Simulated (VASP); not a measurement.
# Sc in VASP: notebook

The runs below take Sc through single point, with LDA, PBEsol+D3(BJ)+U.

Program: VASP 6.6.1. These are calculated values, not measurements. Logs are shortened: lines on timing, memory, paths and dates and some standing lists are left out, and cuts for length are marked.

## 1. The cell of the first run

The structure is hexagonal, space group P6_3/mmc (No. 194). The conventional cell has a = 3.467 Å, b = 3.467 Å, c = 5.525 Å, α = 90.00°, β = 90.00°, γ = 120.00°. Sc (site symmetry -6m2) has 12 Sc at 3.41 to 3.47 Å within 4.5 Å.

## 2. Single point, LDA (28.75 Å³/atom)

The input, INCAR:

```
SYSTEM = Sc
PREC     = Accurate       ! precision mode
ENCUT    = 520            ! plane-wave cutoff, eV
EDIFF    = 1E-6           ! SCF threshold, eV
ISMEAR   = -1             ! smearing method
SIGMA    = 0.1            ! smearing width, eV
LREAL    = .False.        ! projectors in reciprocal space
LASPH    = .True.         ! aspherical terms in the spheres
NELM     = 80             ! most SCF steps
ALGO     = Normal         ! electronic algorithm
ISIF     = 2              ! what is computed and relaxed
LWAVE    = .False.        ! write WAVECAR
LCHARG   = .True.         ! write CHGCAR
GGA      = CA             ! functional
LELF     = .True.         ! ELF
LVHAR    = .True.       
NBANDS   = 18             ! bands
```

The input, KPOINTS:

```
Automatic mesh
0
Gamma
  9 9 5
  0 0 0
```

The input, POSCAR:

```
Sc
1.0
    3.4668047314      0.0000000000      0.0000000000
   -1.7334023657      3.0023409674      0.0000000000
    0.0000000000      0.0000000000      5.5247813207
Sc
2
Direct
    0.6666666667      0.3333333333      0.7500000000
    0.3333333333      0.6666666667      0.2500000000
```

Potentials or basis: VASP PAW LDA potentials, release 64 (Sc_sv).

On the command line:

```
$ cat potpaw_LDA.64/Sc_sv/POTCAR > POTCAR
$ mpirun -np 1 vasp_std > vasp.out
```

OUTCAR:

```text
SYSTEM = Sc
   PREC = Accurate
   ENCUT = 520
   EDIFF = 1E-6
   ISMEAR = -1
   LREAL = .False.
   LASPH = .True.
   NELM = 80
   ISIF = 2
   GGA = CA

 ion  position               nearest neighbor table
   1  0.667  0.333  0.750-   2 3.41   2 3.41   2 3.41   2 3.41   2 3.41   2 3.41
   2  0.333  0.667  0.250-   1 3.41   1 3.41   1 3.41   1 3.41   1 3.41   1 3.41

  LATTYP: Found a hexagonal cell.
 ALAT       =     3.4668047314
 C/A-ratio  =     1.5936234512

  Lattice vectors:

 A1 = (   3.4668047314,   0.0000000000,   0.0000000000)
 A2 = (  -1.7334023657,   3.0023409674,   0.0000000000)
 A3 = (   0.0000000000,   0.0000000000,   5.5247813207)

Analysis of symmetry for initial positions (statically):
=====================================================================
 Subroutine PRICEL returns:
 Original cell was already a primitive cell.

 Routine SETGRP: Setting up the symmetry group for a
 hexagonal supercell.

 Subroutine GETGRP returns: Found 24 space group operations
 (whereof 12 operations were pure point group operations)
 out of a pool of 24 trial point group operations.

The static configuration has the point symmetry D_3d.
 The point group associated with its full space group is D_6h.

Analysis of symmetry for dynamics (positions and initial velocities):
=====================================================================
 Subroutine PRICEL returns:
 Original cell was already a primitive cell.

 Routine SETGRP: Setting up the symmetry group for a
 hexagonal supercell.

 Subroutine GETGRP returns: Found 24 space group operations
 (whereof 12 operations were pure point group operations)
 out of a pool of 24 trial point group operations.

The dynamic configuration has the point symmetry D_3d.
 The point group associated with its full space group is D_6h.

 Subroutine INISYM returns: Found 24 space group operations
 (whereof 12 operations are pure point group operations),
 and found     1 'primitive' translations

----------------------------------------------------------------------------------------

                                     Primitive cell

  volume of cell :      57.5049

  direct lattice vectors                    reciprocal lattice vectors
     3.466804731  0.000000000  0.000000000     0.288450051  0.166536714  0.000000000
    -1.733402366  3.002340967  0.000000000     0.000000000  0.333073429  0.000000000
     0.000000000  0.000000000  5.524781321     0.000000000  0.000000000  0.181002639

  length of vectors
     3.466804731  3.466804731  5.524781321     0.333073429  0.333073429  0.181002639

  position of ions in fractional coordinates (direct lattice)
     0.666666667  0.333333333  0.750000000
     0.333333333  0.666666667  0.250000000

  ion indices of the primitive-cell ions
   primitive index   ion index
                 1           1
                 2           2

----------------------------------------------------------------------------------------

 KPOINTS: Automatic mesh

Automatic generation of k-mesh.
 Grid dimensions read from file:
 generate k-points for:    9    9    5

 Generating k-lattice:

  Cartesian coordinates                     Fractional coordinates (reciprocal lattice)
     0.032050006  0.018504079  0.000000000     0.111111111 -0.000000000  0.000000000
     0.000000000  0.037008159  0.000000000     0.000000000  0.111111111  0.000000000
     0.000000000  0.000000000  0.036200528     0.000000000  0.000000000  0.200000000

  Length of vectors
     0.037008159  0.037008159  0.036200528

  Shift w.r.t. Gamma in fractional coordinates (k-lattice)
     0.000000000  0.000000000  0.000000000

 Subroutine IBZKPT returns following result:
 ===========================================

 Found     36 irreducible k-points:

 Following reciprocal coordinates:
            Coordinates               Weight
  0.000000  0.000000  0.000000      1.000000
  0.111111  0.000000  0.000000      6.000000
  0.222222 -0.000000  0.000000      6.000000
  0.333333  0.000000  0.000000      6.000000
  0.444444 -0.000000  0.000000      6.000000
  0.111111  0.111111  0.000000      6.000000
[... 16 lines left out ...]
  0.333333  0.222222  0.200000     24.000000
  0.333333  0.333333  0.200000      4.000000
 [... further k-points ...]
   k-points           NKPTS =     36   k-points in BZ     NKDIM =     36   number of bands    NBANDS=     18
   number of dos      NEDOS =    301   number of ions     NIONS =      2
   total plane-waves  NPLWV =  32928
   dimension x,y,z NGX =    28 NGY =   28 NGZ =   42
   dimension x,y,z NGXF=    56 NGYF=   56 NGZF=   84
   ions per type =               2
   NGX,Y,Z   is equivalent  to a cutoff of  13.43, 13.43, 12.64 a.u.
   NGXF,Y,Z  is equivalent  to a cutoff of  26.85, 26.85, 25.28 a.u.
 SYSTEM =  Sc
   PREC   = accura    normal or accurate (medium, high low for compatibility)
   ISTART =      0    job   : 0-new  1-cont  2-samecut
   ICHARG =      2    charge: 1-file 2-atom 10-const
   ISPIN  =      1    spin polarized calculation?
   LNONCOLLINEAR =      F non collinear calculations
   LSORBIT =      F    spin-orbit coupling
   LASPH  =      T    aspherical Exc in radial PAW
   ENCUT  =  520.0 eV  38.22 Ry    6.18 a.u.   6.45  6.45 10.27*2*pi/ulx,y,z
   NELM   =     80;   NELMIN=  2; NELMDL= -5     # of ELM steps
   EDIFF  = 0.1E-05   stopping-criterion for ELM
   LREAL  =      F    real-space projection
   EDIFFG = 0.1E-04   stopping-criterion for IOM
   NSW    =      0    number of steps for IOM
   IBRION =     -1    ionic relax: 0-MD 1-quasi-New 2-CG
   NFREE  =      0    steps in history (QN), initial steepest desc. (CG)
   ISIF   =      2    stress and relaxation
   ISYM   =      2    0-nonsym 1-usesym 2-fastsym
   POTIM  = 0.5000    time-step for ionic-motion
   TEBEG  =    0.0;   TEEND  =   0.0 temperature during run
   PSTRESS=    0.0 pullay stress
   NELECT =      22.0000    total number of electrons
   NUPDOWN=      -1.0000    fix difference up-down
   EMIN   =  10.00;   EMAX   =-10.00  energy-range for DOS
   EFERMI =   0.00;   METHOD = LEGACY
   ISMEAR =    -1;   SIGMA  =   0.10  broadening in eV -4-tet -1-fermi 0-gaus
   EFERMI_NEDOS =   21; number of points for ismear=-14 and -15
   IALGO  =     38    algorithm
   IMIX   =      4    mixing-type and parameters
     AMIX     =   0.40;   BMIX     =  1.00
     AMIX_MAG =   1.60;   BMIX_MAG =  1.00
  volume/ion in A,a.u.               =      28.75       194.03
  Fermi-wavevector in a.u.,A,eV,Ry     =   1.188450  2.245845 19.217049  1.412413
  Thomas-Fermi vector in A             =   2.324579
   LORBIT       =      0    0 simple, 1 ext, 2 COOP (PROOUT), +10 PAW based schemes
   GGA     = CA    functional components
   LHFCALC =     F    Hartree Fock is set to
   AEXX    =    0.0000 exact exchange contribution
   IVDW    =     0    specifies the selected vdW correction
   LEPSILON=     F    determine dielectric tensor
   LRPA    =     F    only Hartree local field effects (RPA)
 non-spin polarized calculation
  energy-cutoff  :      520.00
  volume of cell :       57.50
 maximum number of plane-waves:      1568
 NGX is ok and might be reduce to    28

 number of electron      21.9999997 magnetization

 Free energy of the ion-electron system (eV)
  ---------------------------------------------------
  ext. energy  EPLUGINS =         0.00000000
  ---------------------------------------------------
  free energy    TOTEN  =       -13.06727606 eV

  energy without entropy =      -12.92125013  energy(sigma->0) =      -12.99426310

 E-fermi :   2.6257     XC(G=0):  -9.5266

 val. band max:        2.6228310661   @ k =   0.4444   0.1111   0.4000
 cond. band min:       2.6285253670   @ k =   0.3333   0.1111   0.4000
 fundamental gap:      0.0056943009
 Fermi energy:         2.6257324419

 k-point     1 :       0.0000    0.0000    0.0000
  band No.  band energies     occupation
      1     -46.5867      2.00000
      2     -46.5516      2.00000
      3     -25.6490      2.00000
      4     -25.4438      2.00000
      5     -25.4438      2.00000
      6     -25.4065      2.00000
[... 10 lines left out ...]
     17       4.5935      0.00000
     18       4.5935      0.00000

 k-point     2 :       0.1111    0.0000    0.0000
  band No.  band energies     occupation
      1     -46.5836      2.00000
      2     -46.5503      2.00000
      3     -25.6396      2.00000
      4     -25.4631      2.00000
      5     -25.4503      2.00000
      6     -25.4266      2.00000
[... 10 lines left out ...]
     17       4.4446      0.00000
     18       4.4705      0.00000

 k-point     3 :       0.2222   -0.0000    0.0000
  band No.  band energies     occupation
      1     -46.5753      2.00000
      2     -46.5474      2.00000
      3     -25.6136      2.00000
      4     -25.5124      2.00000
      5     -25.4765      2.00000
      6     -25.4660      2.00000
[... 10 lines left out ...]
     17       4.6581      0.00000
     18       4.8383      0.00000

 k-point     4 :       0.3333    0.0000    0.0000
  band No.  band energies     occupation
      1     -46.5651      2.00000
      2     -46.5449      2.00000
      3     -25.5783      2.00000
      4     -25.5692      2.00000
      5     -25.5313      2.00000
      6     -25.4831      2.00000
[... 375 lines left out ...]
      4     -25.5695      2.00000
      5     -25.5136      2.00000
      6     -25.5039      2.00000
[... 10 lines left out ...]
     17       5.4467      0.00000
     18       5.7175      0.00000

 k-point    23 :       0.3333    0.2222    0.2000
  band No.  band energies     occupation
      1     -46.5522      2.00000
      2     -46.5458      2.00000
      3     -25.5967      2.00000
      4     -25.5749      2.00000
      5     -25.5362      2.00000
      6     -25.4968      2.00000
[... 10 lines left out ...]
     17       5.4553      0.00000
     18       5.8163      0.00000

 k-point    24 :       0.3333    0.3333    0.2000
  band No.  band energies     occupation
      1     -46.5479      2.00000
      2     -46.5479      2.00000
      3     -25.5723      2.00000
      4     -25.5685      2.00000
      5     -25.5685      2.00000
      6     -25.5090      2.00000
[... 10 lines left out ...]
     17       5.5793      0.00000
     18       5.5793      0.00000

 [... further k-points ...]

------------------------ aborting loop because EDIFF is reached ----------------------------------------

  FORCE on cell =-STRESS in cart. coord.  units (eV):
  Direction    XX          YY          ZZ          XY          YZ          ZX
  --------------------------------------------------------------------------------------
  -------------------------------------------------------------------------------------
  Total       -3.3604257     -3.3604257     -3.7080506     -0.0000000      0.0000000     -0.0000000
  in kB      -93.6268466    -93.6268466   -103.3122340     -0.0000000      0.0000000     -0.0000000
  external PRESSURE =     -96.8553091 kB  Pullay stress =       0.0000000 kB

 VOLUME and BASIS-vectors are now :
 -----------------------------------------------------------------------------
  energy-cutoff  :      520.00
  volume of cell :       57.50
      direct lattice vectors                 reciprocal lattice vectors
     3.466804731  0.000000000  0.000000000     0.288450051  0.166536714  0.000000000
    -1.733402366  3.002340967  0.000000000     0.000000000  0.333073429  0.000000000
     0.000000000  0.000000000  5.524781321     0.000000000  0.000000000  0.181002639

 POSITION                                       TOTAL-FORCE (eV/Angst)
 -----------------------------------------------------------------------------------
      1.73340      1.00078      4.14359        -0.000000     -0.000000      0.000000
     -0.00000      2.00156      1.38120         0.000000      0.000000      0.000000
 -----------------------------------------------------------------------------------
    total drift:                               -0.000000      0.000000     -0.000000

  FREE ENERGIE OF THE ION-ELECTRON SYSTEM (eV)
  ---------------------------------------------------
  free  energy   TOTEN  =       -13.0672760617 eV

  energy  without entropy=      -12.9212501347  energy(sigma->0) =      -12.99426310
```

Wall time 21 s (1 thread of Intel Xeon Platinum 8559C (Emerald Rapids), shared host); peak memory 0.16 GiB.

Results:

```yaml
Free_energy: -13.0673 eV
Pressure: -9.7 GPa
Band_gap_on_the_k_mesh: zero (bands 11 and 12 overlap by 0.93 eV)
```

Caveat: the cell stands under tension.

## 3. Single point, PBEsol+D3(BJ)+U

This run uses another cell than the first one, of 25.00 Å³/atom.

The input, INCAR:

```
PREC     = Accurate       # precision mode
ENCUT    = 520            # plane-wave cutoff, eV
EDIFF    = 1E-7           # SCF threshold, eV
ISMEAR   = -5             # smearing method
SIGMA    = 0.05           # smearing width, eV
LREAL    = F              # projectors in reciprocal space
LASPH    = T              # aspherical terms in the spheres
NELM     = 150            # most SCF steps
ALGO     = Normal         # electronic algorithm
ISIF     = 2              # what is computed and relaxed
LWAVE    = F              # write WAVECAR
LCHARG   = F              # write CHGCAR
LMAXMIX  = 4              # l up to which the mixer works
LDAU     = T              # DFT+U
LDAUTYPE = 2            
LDAUL    = 2              # shell
LDAUU    = 8              # U, eV
LDAUJ    = 0            
LDAUPRINT= 1            
GGA      = PS             # functional
IVDW     = 12             # dispersion correction
NBANDS   = 18             # bands
```

The input, KPOINTS:

```
Automatic mesh
0
Gamma
  9 9 5
```

The input, POSCAR:

```
Sc
1.0
    3.3090000000      0.0000000000      0.0000000000
   -1.6545000000      2.8656780611      0.0000000000
    0.0000000000      0.0000000000      5.2733000000
Sc
2
Direct
    0.6666666667      0.3333333333      0.7500000000
    0.3333333333      0.6666666667      0.2500000000
```

Potentials or basis: VASP PAW PBE potentials, release 64 (Sc_sv).

On the command line:

```
$ cat potpaw_PBE.64/Sc_sv/POTCAR > POTCAR
$ mpirun -np 1 vasp_std > vasp.out
```

It took 28 s on 1 thread of Intel Xeon Platinum 8559C (Emerald Rapids), shared host; peak memory 0.19 GiB.

Results (log left out):

| Quantity | Value |
| --- | --- |
| Free energy | -8.3495 eV |
| Pressure | 8.2 GPa |
| Band gap on the k mesh | zero (bands 11 and 12 overlap by 1.29 eV) |
| Dispersion energy per atom | -0.393 eV |

Stress tensor (GPa, compression positive):
```
7.98 0.00 0.00
0.00 7.98 0.00
0.00 0.00 8.57
```

Levels at points of the mesh, in eV from the Fermi level:
```tsv
k point	band 9	band 10	band 11	band 12	band 13	band 14
(0.00, 0.00, 0.00)	-6.24	-1.88	-0.71	2.51	2.51	2.65
```

Eigenvalues of the final occupation matrices:
```
    site  spin  trace               eigenvalues
site 1 d     1   0.28  0.05 0.05 0.05 0.05 0.06
site 1 d     2   0.28  0.05 0.05 0.05 0.05 0.06
site 2 d     1   0.28  0.05 0.05 0.05 0.05 0.06
site 2 d     2   0.28  0.05 0.05 0.05 0.05 0.06
```

Caveat: three body term missing; the cell stands under pressure; the PAW data sets were made with another functional, which shifts forces and pressure a little; U without spin polarisation on a metal has little footing; the U is typed as a test and isn't derived for this compound; tetrahedron occupations give inexact forces and stress in metals.

(Continued in part 2 of 2.)

The gap in the log of VASP goes by the Fermi energy; the results here count the filled bands.